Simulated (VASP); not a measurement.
# InAs (P6_222) in VASP: notebook, part 2 of 2

VASP 6.6.1.

## 3. Single point, PBE

This run uses another cell than the first one, of 26.55 Å³/atom.

INCAR

```
ALGO = Normal
EDIFF = 1E-6
ENCUT = 520
GGA = PE
ISIF = 2
ISMEAR = 0
LASPH = True
LCHARG = True
LELF = True
LREAL = False
LVHAR = True
LWAVE = False
NBANDS = 36
NELM = 100
PREC = Accurate
SIGMA = 0.01
```

KPOINTS

```
k-points
0
Gamma
  12 12 4
```

POSCAR

```
InAs
1.0
    4.3615159431      0.0000000000      0.0000000000
   -2.1807579716      3.7771836057      0.0000000000
    0.0000000000      0.0000000000      9.6690870611
In As
3 3
Direct
    0.0000000000      0.5000000000      0.1666666667
    0.5000000000      0.5000000000      0.8333333333
    0.5000000000      0.0000000000      0.5000000000
    0.5000000000      0.5000000000      0.3333333333
    0.5000000000      0.0000000000      0.0000000000
    0.0000000000      0.5000000000      0.6666666667
```

Potentials or basis: VASP PAW PBE potentials, release 64 (In_d, As).

On the command line:

```console
$ cat potpaw_PBE.64/In_d/POTCAR potpaw_PBE.64/As/POTCAR > POTCAR
$ mpirun -np 1 vasp_std > vasp.out
```

OUTCAR:

```text
EDIFF = 1E-6
   ENCUT = 520
   GGA = PE
   ISIF = 2
   ISMEAR = 0
   LASPH = True
   LREAL = False
   NELM = 100
   PREC = Accurate

 ion  position               nearest neighbor table
   1  0.000  0.500  0.167-   4 2.71   4 2.71   5 2.71   5 2.71   3 3.89   3 3.89   2 3.89   2 3.89

   2  0.500  0.500  0.833-   6 2.71   6 2.71   5 2.71   5 2.71   3 3.89   3 3.89   1 3.89   1 3.89

   3  0.500  0.000  0.500-   6 2.71   6 2.71   4 2.71   4 2.71   1 3.89   1 3.89   2 3.89   2 3.89

   4  0.500  0.500  0.333-   1 2.71   1 2.71   3 2.71   3 2.71
   5  0.500  0.000  0.000-   1 2.71   1 2.71   2 2.71   2 2.71
   6  0.000  0.500  0.667-   2 2.71   2 2.71   3 2.71   3 2.71

  LATTYP: Found a hexagonal cell.
 ALAT       =     4.3615159431
 C/A-ratio  =     2.2169097138

  Lattice vectors:

 A1 = (   4.3615159431,   0.0000000000,   0.0000000000)
 A2 = (  -2.1807579716,   3.7771836057,   0.0000000000)
 A3 = (   0.0000000000,   0.0000000000,   9.6690870611)

Analysis of symmetry for initial positions (statically):
=====================================================================
 Subroutine PRICEL returns:
 Original cell was already a primitive cell.

 Routine SETGRP: Setting up the symmetry group for a
 hexagonal supercell.

 Subroutine GETGRP returns: Found 12 space group operations
 (whereof  4 operations were pure point group operations)
 out of a pool of 24 trial point group operations.

The static configuration has the point symmetry D_2 .
 The point group associated with its full space group is D_6 .

Analysis of symmetry for dynamics (positions and initial velocities):
=====================================================================
 Subroutine PRICEL returns:
 Original cell was already a primitive cell.

 Routine SETGRP: Setting up the symmetry group for a
 hexagonal supercell.

[... 131 lines left out ...]
   IMIX   =      4    mixing-type and parameters
     AMIX     =   0.40;   BMIX     =  1.00
     AMIX_MAG =   1.60;   BMIX_MAG =  1.00
  volume/ion in A,a.u.               =      26.55       179.16
  Fermi-wavevector in a.u.,A,eV,Ry     =   1.141500  2.157121 17.728680  1.303021
  Thomas-Fermi vector in A             =   2.278200
   LORBIT       =      0    0 simple, 1 ext, 2 COOP (PROOUT), +10 PAW based schemes
   GGA     = PE    functional components
   LHFCALC =     F    Hartree Fock is set to
   AEXX    =    0.0000 exact exchange contribution
   IVDW    =     0    specifies the selected vdW correction
   LEPSILON=     F    determine dielectric tensor
   LRPA    =     F    only Hartree local field effects (RPA)
 non-spin polarized calculation
 Gauss-broadening in eV      SIGMA  =   0.01
  energy-cutoff  :      520.00
  volume of cell :      159.29
 maximum number of plane-waves:      4314
   NGX = 17   NGY = 17   NGZ = 35

 number of electron      54.0000041 magnetization

 Free energy of the ion-electron system (eV)
  ---------------------------------------------------
  ext. energy  EPLUGINS =         0.00000000
  ---------------------------------------------------
  free energy    TOTEN  =       -22.27215271 eV

  energy without entropy =      -22.27215270  energy(sigma->0) =      -22.27215270

 E-fermi :   5.0354     XC(G=0):  -9.4804

 val. band max:        5.0054456260   @ k =   0.0833  -0.0000   0.0000
 cond. band min:       5.0653701434   @ k =   0.0833  -0.0000   0.0000
 fundamental gap:      0.0599245174
 Fermi energy:         5.0354077646

 k-point     1 :       0.0000    0.0000    0.0000
  band No.  band energies     occupation
      1      -9.5645      2.00000
      2      -9.5645      2.00000
      3      -9.5597      2.00000
      4      -9.5597      2.00000
      5      -9.5333      2.00000
      6      -9.5005      2.00000
[... 925 lines left out ...]
     35      10.6052      0.00000
     36      10.6874      0.00000

 [... further k-points ...]

------------------------ aborting loop because EDIFF is reached ----------------------------------------

  FORCE on cell =-STRESS in cart. coord.  units (eV):
  Direction    XX          YY          ZZ          XY          YZ          ZX
  --------------------------------------------------------------------------------------
  -------------------------------------------------------------------------------------
  Total        0.0626944      0.0626944      0.0641371     -0.0000000     -0.0000000      0.0000000
  in kB        0.6305917      0.6305917      0.6451027     -0.0000000     -0.0000000      0.0000000
  external PRESSURE =       0.6354287 kB  Pullay stress =       0.0000000 kB

 VOLUME and BASIS-vectors are now :
 -----------------------------------------------------------------------------
  energy-cutoff  :      520.00
  volume of cell :      159.29
      direct lattice vectors                 reciprocal lattice vectors
     4.361515943  0.000000000  0.000000000     0.229278080  0.132373761  0.000000000
    -2.180757972  3.777183606  0.000000000     0.000000000  0.264747522  0.000000000
     0.000000000  0.000000000  9.669087061     0.000000000  0.000000000  0.103422380

 POSITION                                       TOTAL-FORCE (eV/Angst)
 -----------------------------------------------------------------------------------
     -1.09038      1.88859      1.61151         0.000000     -0.000000     -0.000000
      1.09038      1.88859      8.05757        -0.000000      0.000000     -0.000000
      2.18076      0.00000      4.83454         0.000000     -0.000000      0.000000
      1.09038      1.88859      3.22303        -0.000000      0.000000      0.000000
      2.18076      0.00000      0.00000         0.000000     -0.000000      0.000000
     -1.09038      1.88859      6.44606        -0.000000      0.000000      0.000000
 -----------------------------------------------------------------------------------
    total drift:                                0.000000     -0.000000      0.000000

  FREE ENERGIE OF THE ION-ELECTRON SYSTEM (eV)
  ---------------------------------------------------
  free  energy   TOTEN  =       -22.2721527103 eV

  energy  without entropy=      -22.2721526955  energy(sigma->0) =      -22.27215270
```

stdout:

```text
POSCAR found type information on POSCAR InAs
 POSCAR found :  2 types and       6 ions
 scaLAPACK will be used
 LDA part: xc-table for (Slater+PW92), standard interpolation
 POSCAR, INCAR and KPOINTS ok, starting setup
 FFT: planning ... GRIDC
 FFT: planning ... GRID_SOFT
 FFT: planning ... GRID
 WAVECAR not read
 entering main loop
```

Run time: 3.5 min. Hardware: 1 thread of Intel Xeon Platinum 8488C (Sapphire Rapids), shared host; peak memory 0.42 GiB.

Results:

```
Free energy            : -22.2722 eV
Pressure               : 0.1 GPa
Band gap on the k mesh : 0.06 eV
```

Levels at points of the mesh, in eV from the valence-band top:
```tsv
k point	band 23	band 24	band 25	band 26	band 27	band 28	band 29	band 30	band 31	band 32
(0.00, 0.00, 0.00)	-0.84	-0.84	-0.50	-0.50	-0.32	0.11	1.56	1.56	3.31	3.31
(0.50, 0.00, 0.00)	-2.38	-1.94	-1.47	-1.32	-1.21	0.68	0.86	2.03	2.24	2.33
(0.00, 0.00, 0.50)	-1.85	-0.48	-0.42	-0.42	-0.16	1.18	1.18	1.50	2.74	3.91
(0.50, 0.00, 0.50)	-2.77	-1.91	-1.78	-1.56	-1.39	0.73	1.64	2.41	2.66	3.85
```

Caveat: semilocal functionals underestimate gaps, and a narrow one can read as zero; spin-orbit coupling is left out, which moves the levels of the heavy elements.
